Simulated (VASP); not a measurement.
# PbSO in VASP: notebook

PbSO is run at these levels: PBE, r2SCAN; tasks: relaxation of cell and atoms.

Everything below comes from runs of VASP 6.6.1. Logs are shortened: lines on timing, memory, paths and dates and some standing lists are left out, and cuts for length are marked.

### Step 1. The cell of the first run

The cell holds a slab with vacuum, 3 atoms: a = 3.063 Å, b = 3.063 Å, c = 18.000 Å, α = 90.00°, β = 90.00°, γ = 120.00°.

### Step 2. Relaxation of cell and atoms, PBE

INCAR reads:

```
SYSTEM = PbSO
  ALGO = Normal
  DIPOL = 0.5 0.5 0.500
  EDIFF = 1E-7
  EDIFFG = -0.005
  ENCUT = 700
  GGA = PE
  GGA_COMPAT = .FALSE.
  IBRION = 2
  IDIPOL = 3
  ISIF = 3
  ISMEAR = -1
  LASPH = .TRUE.
  LATTICE_CONSTRAINTS = .TRUE. .TRUE. .FALSE.
  LCHARG = .FALSE.
  LDIPOL = .TRUE.
  LREAL = .FALSE.
  LWAVE = .FALSE.
  NELM = 120
  NELMDL = -8
  NELMIN = 4
  NSW = 80
  PREC = Accurate
  SIGMA = 0.02
```

KPOINTS reads:

```
k-points
0
G
  12 12 1
  0 0 0
```

POSCAR reads:

```
PbSO
1.0
    3.0626888200      0.0000000000      0.0000000000
   -1.5313444100      2.6523663220      0.0000000000
    0.0000000000      0.0000000000     18.0000000000
Pb O S
1 1 1
Direct
    0.3333333333      0.6666666667      0.5000000000
    0.6666666667      0.3333333333      0.5830650511
    0.6666666667      0.3333333333      0.4169349489
```

Potentials or basis: VASP PAW PBE potentials, release 64 (Pb_d, O, S).

The run is started by

```
$ cat potpaw_PBE.64/Pb_d/POTCAR potpaw_PBE.64/O/POTCAR potpaw_PBE.64/S/POTCAR > POTCAR
$ mpirun -np 1 vasp_std > vasp.out
```

OUTCAR:

```text
SYSTEM = PbSO
   EDIFF = 1E-7
   EDIFFG = -0.005
   ENCUT = 700
   GGA = PE
   IBRION = 2
   ISIF = 3
   ISMEAR = -1
   LASPH = .TRUE.
   LREAL = .FALSE.
   NELM = 120
   NELMDL = -8
   NELMIN = 4
   NSW = 80
   PREC = Accurate

 ion  position               nearest neighbor table
   1  0.333  0.667  0.500-   2 2.32   3 2.32   2 2.32   3 2.32   2 2.32   3 2.32
   2  0.667  0.333  0.583-   1 2.32   1 2.32   1 2.32
   3  0.667  0.333  0.417-   1 2.32   1 2.32   1 2.32

  LATTYP: Found a hexagonal cell.
 ALAT       =     3.0626888200
 C/A-ratio  =     5.8771886593

  Lattice vectors:

 A1 = (   3.0626888200,   0.0000000000,   0.0000000000)
 A2 = (  -1.5313444100,   2.6523663220,   0.0000000000)
 A3 = (   0.0000000000,   0.0000000000,  18.0000000000)

Analysis of symmetry for initial positions (statically):
=====================================================================
 Subroutine PRICEL returns:
 Original cell was already a primitive cell.

 Routine SETGRP: Setting up the symmetry group for a
 hexagonal supercell.

 Subroutine GETGRP returns: Found  6 space group operations
 (whereof  6 operations were pure point group operations)
 out of a pool of 24 trial point group operations.

The static configuration has the point symmetry C_3v.

Analysis of symmetry for dynamics (positions and initial velocities):
=====================================================================
 Subroutine PRICEL returns:
 Original cell was already a primitive cell.

 Routine SETGRP: Setting up the symmetry group for a
 hexagonal supercell.

 Subroutine GETGRP returns: Found  6 space group operations
 (whereof  6 operations were pure point group operations)
 out of a pool of 24 trial point group operations.

The dynamic configuration has the point symmetry C_3v.

 Subroutine INISYM returns: Found  6 space group operations
 (whereof  6 operations are pure point group operations),
 and found     1 'primitive' translations

----------------------------------------------------------------------------------------

                                     Primitive cell

  volume of cell :     146.2207

  direct lattice vectors                    reciprocal lattice vectors
     3.062688820  0.000000000  0.000000000     0.326510481  0.188510914  0.000000000
    -1.531344410  2.652366322  0.000000000     0.000000000  0.377021828  0.000000000
     0.000000000  0.000000000 18.000000000     0.000000000  0.000000000  0.055555556

  length of vectors
     3.062688820  3.062688820 18.000000000     0.377021828  0.377021828  0.055555556

  position of ions in fractional coordinates (direct lattice)
     0.333333333  0.666666667  0.500000000
     0.666666667  0.333333333  0.583065051
     0.666666667  0.333333333  0.416934949

  ion indices of the primitive-cell ions
   primitive index   ion index
                 1           1
                 2           2
                 3           3

----------------------------------------------------------------------------------------

 KPOINTS: k-points

Automatic generation of k-mesh.
 Grid dimensions read from file:
 generate k-points for:   12   12    1

 Generating k-lattice:

  Cartesian coordinates                     Fractional coordinates (reciprocal lattice)
     0.027209207  0.015709243  0.000000000     0.083333333  0.000000000  0.000000000
     0.000000000  0.031418486  0.000000000     0.000000000  0.083333333  0.000000000
     0.000000000  0.000000000  0.055555556     0.000000000  0.000000000  1.000000000

  Length of vectors
     0.031418486  0.031418486  0.055555556

  Shift w.r.t. Gamma in fractional coordinates (k-lattice)
     0.000000000  0.000000000  0.000000000

 Subroutine IBZKPT returns following result:
 ===========================================

 Found     19 irreducible k-points:

 Following reciprocal coordinates:
            Coordinates               Weight
  0.000000  0.000000  0.000000      1.000000
  0.083333  0.000000  0.000000      6.000000
  0.166667  0.000000  0.000000      6.000000
  0.250000 -0.000000  0.000000      6.000000
  0.333333 -0.000000  0.000000      6.000000
  0.416667 -0.000000  0.000000      6.000000
[... 11 lines left out ...]
  0.333333  0.250000  0.000000     12.000000
  0.333333  0.333333  0.000000      2.000000
   k-points           NKPTS =     19   k-points in BZ     NKDIM =     19   number of bands    NBANDS=     17
   number of dos      NEDOS =    301   number of ions     NIONS =      3
   total plane-waves  NPLWV = 125440
   dimension x,y,z NGX =    28 NGY =   28 NGZ =  160
   dimension x,y,z NGXF=    56 NGYF=   56 NGZF=  320
   ions per type =               1   1   1
   NGX,Y,Z   is equivalent  to a cutoff of  15.20, 15.20, 14.78 a.u.
   NGXF,Y,Z  is equivalent  to a cutoff of  30.40, 30.40, 29.55 a.u.
 SYSTEM =  PbSO
   PREC   = accura    normal or accurate (medium, high low for compatibility)
   ISTART =      0    job   : 0-new  1-cont  2-samecut
   ICHARG =      2    charge: 1-file 2-atom 10-const
   ISPIN  =      1    spin polarized calculation?
   LNONCOLLINEAR =      F non collinear calculations
   LSORBIT =      F    spin-orbit coupling
   LASPH  =      T    aspherical Exc in radial PAW
   ENCUT  =  700.0 eV  51.45 Ry    7.17 a.u.   6.61  6.61 38.83*2*pi/ulx,y,z
   NELM   =    120;   NELMIN=  4; NELMDL= -8     # of ELM steps
   EDIFF  = 0.1E-06   stopping-criterion for ELM
   LREAL  =      F    real-space projection
   EDIFFG = -.5E-02   stopping-criterion for IOM
   NSW    =     80    number of steps for IOM
   IBRION =      2    ionic relax: 0-MD 1-quasi-New 2-CG
   NFREE  =      1    steps in history (QN), initial steepest desc. (CG)
   ISIF   =      3    stress and relaxation
   ISYM   =      2    0-nonsym 1-usesym 2-fastsym
   POTIM  = 0.5000    time-step for ionic-motion
   TEBEG  =    0.0;   TEEND  =   0.0 temperature during run
   PSTRESS=    0.0 pullay stress
   NELECT =      26.0000    total number of electrons
   NUPDOWN=      -1.0000    fix difference up-down
   EMIN   =  10.00;   EMAX   =-10.00  energy-range for DOS
   EFERMI =   0.00;   METHOD = LEGACY
   ISMEAR =    -1;   SIGMA  =   0.02  broadening in eV -4-tet -1-fermi 0-gaus
   EFERMI_NEDOS =   21; number of points for ismear=-14 and -15
   IALGO  =     38    algorithm
   IMIX   =      4    mixing-type and parameters
     AMIX     =   0.40;   BMIX     =  1.00
     AMIX_MAG =   1.60;   BMIX_MAG =  1.00
  volume/ion in A,a.u.               =      48.74       328.92
  Fermi-wavevector in a.u.,A,eV,Ry     =   0.920583  1.739650 11.530573  0.847473
  Thomas-Fermi vector in A             =   2.045905
   LORBIT       =      0    0 simple, 1 ext, 2 COOP (PROOUT), +10 PAW based schemes
   GGA     = PE    functional components
   LHFCALC =     F    Hartree Fock is set to
   AEXX    =    0.0000 exact exchange contribution
   IVDW    =     0    specifies the selected vdW correction
   LEPSILON=     F    determine dielectric tensor
   LRPA    =     F    only Hartree local field effects (RPA)
 conjugate gradient relaxation of ions
 non-spin polarized calculation
  energy-cutoff  :      700.00
  volume of cell :      146.22
 maximum number of plane-waves:      6233
 NGX is ok and might be reduce to    28
   NGX = 13   NGY = 13   NGZ = 77

--------------------------------------- Ionic step        1  -------------------------------------------

 number of electron      26.0000001 magnetization

 Free energy of the ion-electron system (eV)
  ---------------------------------------------------
  ext. energy  EPLUGINS =         0.00000000
  ---------------------------------------------------
  free energy    TOTEN  =        -9.45550506 eV

  energy without entropy =       -9.45550504  energy(sigma->0) =       -9.45550505

------------------------ aborting loop because EDIFF is reached ----------------------------------------

  FORCE on cell =-STRESS in cart. coord.  units (eV):
  Direction    XX          YY          ZZ          XY          YZ          ZX
  --------------------------------------------------------------------------------------
  -------------------------------------------------------------------------------------
  Total       17.6774242     17.6774242      7.1638899      0.0000000     -0.0000000      0.0000000
  in kB      193.6960135    193.6960135     78.4965557      0.0000000     -0.0000000      0.0000000
  external PRESSURE =     155.2961942 kB  Pullay stress =       0.0000000 kB
[... 55 lines left out ...]
  FREE ENERGIE OF THE ION-ELECTRON SYSTEM (eV)
  ---------------------------------------------------
  free  energy   TOTEN  =       -11.7167496057 eV

  energy  without entropy=      -11.7103244188  energy(sigma->0) =      -11.71353701

 dipolmoment           0.000000      0.000000     -0.131625 electrons x Angstroem

--------------------------------------- Ionic step        3  -------------------------------------------

 number of electron      25.9999999 magnetization

------------------------ aborting loop because EDIFF is reached ----------------------------------------
[... 26 lines left out ...]
  FREE ENERGIE OF THE ION-ELECTRON SYSTEM (eV)
  ---------------------------------------------------
  free  energy   TOTEN  =       -12.5608882316 eV

  energy  without entropy=      -12.5595173874  energy(sigma->0) =      -12.56020281

[... ionic steps 4 to 8 ...]

--------------------------------------- Ionic step        9  -------------------------------------------

 number of electron      25.9999995 magnetization

------------------------ aborting loop because EDIFF is reached ----------------------------------------
[... 69 lines left out ...]
--------------------------------------- Ionic step       11  -------------------------------------------

 number of electron      25.9999995 magnetization

 dipolmoment           0.000000      0.000000      0.040027 electrons x Angstroem

 Free energy of the ion-electron system (eV)
  ---------------------------------------------------
  ext. energy  EPLUGINS =         0.00000000
  ---------------------------------------------------
  free energy    TOTEN  =       -12.63204542 eV

  energy without entropy =      -12.63096257  energy(sigma->0) =      -12.63150400

 E-fermi :  -3.1139     XC(G=0):  -3.5646

 val. band max:       -3.2249804512   @ k =   0.0833   0.0000   0.0000
 cond. band min:      -3.0688177156   @ k =   0.0833   0.0000   0.0000
 fundamental gap:      0.1561627357
 Fermi energy:        -3.1139094325

 k-point     1 :       0.0000    0.0000    0.0000
  band No.  band energies     occupation
      1     -21.0975      2.00000
      2     -19.9222      2.00000
      3     -19.9222      2.00000
      4     -19.6949      2.00000
      5     -19.6949      2.00000
      6     -19.6869      2.00000
[... 359 lines left out ...]
      6     -18.5552      2.00000
[... 9 lines left out ...]
     16       3.4641      0.00000
     17       3.6600      0.00000

------------------------ aborting loop because EDIFF is reached ----------------------------------------

 vacuum level on the upper side and lower side of the slab       (xc-potential included)         0.270        -0.375

  FORCE on cell =-STRESS in cart. coord.  units (eV):
  Direction    XX          YY          ZZ          XY          YZ          ZX
  --------------------------------------------------------------------------------------
  -------------------------------------------------------------------------------------
  Total       -0.0012131     -0.0012131     -0.0333738      0.0000000     -0.0000000      0.0000000
  in kB       -0.0100648     -0.0100648     -0.2768982      0.0000000     -0.0000000      0.0000000
  external PRESSURE =      -0.0990093 kB  Pullay stress =       0.0000000 kB
[... 18 lines left out ...]
  FREE ENERGIE OF THE ION-ELECTRON SYSTEM (eV)
  ---------------------------------------------------
  free  energy   TOTEN  =       -12.6320454238 eV

  energy  without entropy=      -12.6309625700  energy(sigma->0) =      -12.63150400

 reached required accuracy - stopping structural energy minimisation

 vacuum level on the upper side and lower side of the slab         3.695         3.026
```

It took 9.8 min on 1 thread of AMD EPYC 9R45 (Zen 5), shared host; peak memory 0.39 GiB.

Results:

```yaml
Free_energy: -12.6320 eV
Relaxed_cell: a = 3.520 Å, b = 3.520 Å, c = 18.000 Å, α = 90.00°, β = 90.00°, γ = 120.00°
Space_group_after_relaxing_to_0.1_Å: P3m1 (No. 156)
Energy_gained_by_relaxing: 1058.8 meV/atom
Ionic_steps: 11
Largest_force_after_relaxing: 0.003 eV/Å
Band_gap_on_the_k_mesh: zero (bands 13 and 14 overlap by 0.07 eV)
```

Forces in eV/Å, atoms in the order of the input:
```
Pb   0.000  0.000 -0.002
O    0.000  0.000  0.003
S    0.000  0.000 -0.001
```

Step by step:
| step | energy change (eV) | largest force (eV/Å) | pressure (GPa) | volume (Å³) |
| --- | --- | --- | --- | --- |
| 1 | 0.0000 | 9.1126 | 15.53 | 146.22 |
| 2 | -2.2612 | 0.7984 | -2.91 | 241.17 |
| 3 | -3.1054 | 0.9475 | -0.71 | 190.89 |
| 4 | -3.1049 | 0.9634 | -0.59 | 189.94 |
| 5 | -3.1530 | 0.4955 | -0.25 | 190.34 |
| 6 | -3.1712 | 0.1947 | 0.15 | 190.74 |
| 7 | -3.1712 | 0.2099 | 0.17 | 190.77 |
| 8 | -3.1760 | 0.0618 | -0.11 | 193.80 |
| 9 | -3.1761 | 0.0738 | -0.09 | 193.55 |
| 10 | -3.1765 | 0.0139 | -0.02 | 193.18 |
| 11 | -3.1765 | 0.0031 | -0.01 | 193.11 |

Final structure:
```
CELL_PARAMETERS angstrom
3.51962 0.00000 0.00000
-1.75981 3.04808 0.00000
0.00000 0.00000 18.00000
ATOMIC_POSITIONS crystal
Pb 0.33333 0.66667 0.51287
O 0.66667 0.33333 0.57527
S 0.66667 0.33333 0.41187
```

Caveat: the volume moved by over 15 % at a fixed basis, so the end points are rough; the relaxation moved the vacuum too, so the length across it says nothing of the material; spin-orbit coupling is left out, which moves the levels of the heavy elements.

### Step 3. Relaxation of cell and atoms, r2SCAN

This run uses another cell than the first one.

POSCAR reads:

```
PbSO
1.0
    3.5190072206      0.0000000000      0.0000000000
   -1.7595036103      3.0475496491      0.0000000000
    0.0000000000      0.0000000000     29.7806836792
Pb O S
1 1 1
Direct
    0.3333333333      0.6666666667      0.3100327428
    0.6666666667      0.3333333333      0.3476625932
    0.6666666667      0.3333333333      0.2489326075
```

INCAR.step1 reads:

```
SYSTEM = PbSO
ALGO     = Normal         ! electronic algorithm
DIPOL    = 0.5 0.5 0.302
EDIFF    = 1E-5           ! SCF threshold, eV
EDIFFG   = -0.005         ! ionic threshold
ENCUT    = 770            ! plane-wave cutoff, eV
GGA      = PE             ! functional
GGA_COMPAT= .FALSE.      
IBRION   = 2              ! ionic algorithm
IDIPOL   = 3            
ISIF     = 3              ! what is computed and relaxed
ISMEAR   = -1             ! smearing method
LASPH    = .TRUE.         ! aspherical terms in the spheres
LATTICE_CONSTRAINTS= .TRUE. .TRUE. .FALSE.
LCHARG   = .FALSE.        ! write CHGCAR
LDIPOL   = .TRUE.       
LREAL    = .FALSE.        ! projectors in reciprocal space
LWAVE    = .TRUE.         ! write WAVECAR
NELM     = 120            ! most SCF steps
NELMDL   = -8           
NELMIN   = 4            
NSW      = 100            ! ionic steps
PREC     = Accurate       ! precision mode
SIGMA    = 0.02           ! smearing width, eV
```

INCAR.step2 reads:

```
SYSTEM = PbSO
ALGO     = Normal         ! electronic algorithm
DIPOL    = 0.5 0.5 0.302
EDIFF    = 1E-7           ! SCF threshold, eV
EDIFFG   = -0.005         ! ionic threshold
ENCUT    = 770            ! plane-wave cutoff, eV
GGA_COMPAT= .FALSE.      
IBRION   = 2              ! ionic algorithm
IDIPOL   = 3            
ISIF     = 3              ! what is computed and relaxed
ISMEAR   = -1             ! smearing method
ISTART   = 1            
LASPH    = .TRUE.         ! aspherical terms in the spheres
LATTICE_CONSTRAINTS= .TRUE. .TRUE. .FALSE.
LCHARG   = .FALSE.        ! write CHGCAR
LDIPOL   = .TRUE.       
LMIXTAU  = .TRUE.       
LREAL    = .FALSE.        ! projectors in reciprocal space
LWAVE    = .FALSE.        ! write WAVECAR
METAGGA  = R2SCAN         ! meta-GGA
NELM     = 120            ! most SCF steps
NELMIN   = 4            
NSW      = 80             ! ionic steps
PREC     = Accurate       ! precision mode
SIGMA    = 0.02           ! smearing width, eV
```

KPOINTS is that of step 2.

Potentials or basis: VASP PAW PBE potentials, release 64 (Pb_d, O, S).

The run is started by

```
$ cat potpaw_PBE.64/Pb_d/POTCAR potpaw_PBE.64/O/POTCAR potpaw_PBE.64/S/POTCAR > POTCAR
$ cp INCAR.step1 INCAR
$ mpirun -np 1 vasp_std > vasp.out
$ cp INCAR.step2 INCAR
$ mpirun -np 1 vasp_std > vasp.out
```

Wall time 1.7 h (1 thread of AMD EPYC 9R45 (Zen 5), shared host); peak memory 0.87 GiB.

Results (log left out):

- Free energy: -70.3777 eV
- Relaxed cell: a = 3.486 Å, b = 3.486 Å, c = 29.781 Å, α = 90.00°, β = 90.00°, γ = 120.00°
- Space group after relaxing (to 0.1 Å): P3m1 (No. 156)
- Energy gained by relaxing: 4.9 meV/atom
- Ionic steps: 8
- Band gap on the k mesh: zero (bands 13 and 14 overlap by 0.08 eV)

Forces on the atoms (eV/Å):
```
Pb   0.000  0.000  0.002
O    0.000  0.000 -0.002
S    0.000  0.000  0.000
```

The path:
| step | energy change (eV) | largest force (eV/Å) | pressure (GPa) | volume (Å³) |
| --- | --- | --- | --- | --- |
| 1 | 0.0000 | 0.3037 | -0.46 | 319.38 |
| 2 | -0.0123 | 0.0794 | 0.13 | 310.12 |
| 3 | -0.0137 | 0.1219 | -0.03 | 312.32 |
| 4 | -0.0146 | 0.0422 | -0.01 | 312.87 |
| 5 | -0.0147 | 0.0362 | -0.01 | 313.02 |
| 6 | -0.0147 | 0.0544 | 0.00 | 313.33 |
| 7 | -0.0147 | 0.0356 | 0.00 | 313.17 |
| 8 | -0.0148 | 0.0024 | -0.01 | 313.38 |

Final structure:
```xyz
3
Lattice="3.4858 0.0000 0.0000 -1.7429 3.0188 0.0000 0.0000 0.0000 29.7807" Properties=species:S:1:pos:R:3 pbc="T T T"
Pb    0.0000    2.0125    9.2302
O     1.7429    1.0063   10.3356
S     1.7429    1.0063    7.4342
```

Levels at points of the mesh, in eV from the Fermi level:
```tsv
k point	band 11	band 12	band 13	band 14	band 15	band 16
(0.00, 0.00, 0.00)	-1.67	-0.73	0.11	0.11	5.04	6.38
(0.50, 0.00, 0.00)	-3.36	-0.93	-0.71	0.48	3.44	6.15
```

Caveat: the relaxation moved the vacuum too, so the length across it says nothing of the material; the PAW data sets were made with another functional, which shifts forces and pressure a little; spin-orbit coupling is left out, which moves the levels of the heavy elements.

The gap in the log of VASP goes by the Fermi energy; the results here count the filled bands.